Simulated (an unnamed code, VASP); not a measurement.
**TlWS3: VASP beside the unnamed code**

```
Tl W S
1.0
     4.52671    0.00000    0.00000
     0.00000    4.52671    0.00000
     0.00000    0.00000    4.54730
Tl W S
1 1 3
Direct
  0.00000 0.00000 0.00000
  0.50000 0.50000 0.50000
  0.50000 0.50000 0.00000
  0.50000 0.00000 0.50000
  0.00000 0.50000 0.50000
```

Alike in both runs: task relaxation of cell and atoms; functional PBE; k mesh 4 × 4 × 4; occupations gaussian, width 0.1 eV; no spin polarisation.

|  | VASP | unnamed code |
| --- | --- | --- |
| version | VASP 6.6.1 | unnamed code |
| potentials or method | VASP PAW PBE potentials, release 64 (Tl_d, W_sv, S), cutoff 600 eV | scalar-relativistic, plane waves, PAW |
| valence electrons in the cell | 45 | 45 |

The unnamed code gave:

- gap on the k mesh at the Fermi level, each at its own relaxed structure (eV): none
- relaxed volume (Å³/atom): 21.84
- relaxed length of the cell vector where the two differ most in proportion (Å): 4.789

Task: What did VASP give for the same quantities?

Result: gap on the k mesh at the Fermi level, each at its own relaxed structure (eV): none; relaxed volume (Å³/atom): 21.86; relaxed length of the cell vector where the two differ most in proportion (Å): 4.791.

A gap of «none» marks a metal or a gap that the smearing closes.

Spin-orbit coupling is off throughout. Noted on VASP's run: the volume moved by over 15 %.

Time and hardware:

- unnamed code: 26 s of wall time on 1 thread of an Arm Neoverse N1, started by `dft run input.yaml --threads 1 --pin off --max-ram 2560MiB --backend cpu --events-out ev --progress --plain --runs-dir out`.

Each run was timed once on a host shared with other jobs, which can slow it. The unnamed code's time covers its whole relaxation, of 5 steps. The unnamed code was a development build. These times show the scale of the cost.
